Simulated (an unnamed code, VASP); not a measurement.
# One calculation of RbCl, two programs

```
Rb Cl
1.0
     0.00000    3.26399    3.26399
     3.26399    0.00000    3.26399
     3.26399    3.26399    0.00000
Rb Cl
1 1
Direct
  0.00000 0.00000 0.00000
  0.50000 0.50000 0.50000
```

Change from the starting cell: volume scaled by 0.96, PAW files.

Alike in both runs: task electric field gradients; functional PBEsol; k mesh 8 × 8 × 8; occupations fermi-dirac, width 0.02 eV; no spin polarisation.

|  | VASP | unnamed code |
| --- | --- | --- |
| version | VASP 6.6.1 | unnamed code |
| potentials or method | VASP PAW PBE potentials, release 64 (Rb_sv, Cl) | PAW with the unnamed code's default frozen-core files, scalar-relativistic |
| plane-wave cutoff (eV) | 400 | 420 |
| valence electrons in the cell | 16 | 16 |

The unnamed code gave:

| Property | Result |
| --- | --- |
| gap on the k mesh at the Fermi level (eV) | 4.92 |
| pressure (GPa) | 0.1 |

Task: What did VASP give for the same quantities?

Result: gap on the k mesh at the Fermi level (eV): 4.91; pressure (GPa): 0.1.

VASP's potentials were made for PBE, not for PBEsol. The functional is the same, so the differences come from potentials, cutoffs and numerics.

How long it took:

|  | VASP | unnamed code |
| --- | --- | --- |
| wall time | not given | 1.6 s |
| run on | 1 core | 1 thread |
| processor | Intel Xeon 8259CL | Intel Xeon Platinum 8581C (Emerald Rapids) |
| launch command | `mpirun -np 1 vasp_std > vasp.out` | `dft run input.yaml --threads 1 --pin off --max-ram 2048MiB --backend cpu --events-out ev --progress --plain --runs-dir out` |

Each run was timed once on a shared host, so it is rough. A run may also have computed things that aren't shown. The unnamed code was a development build.
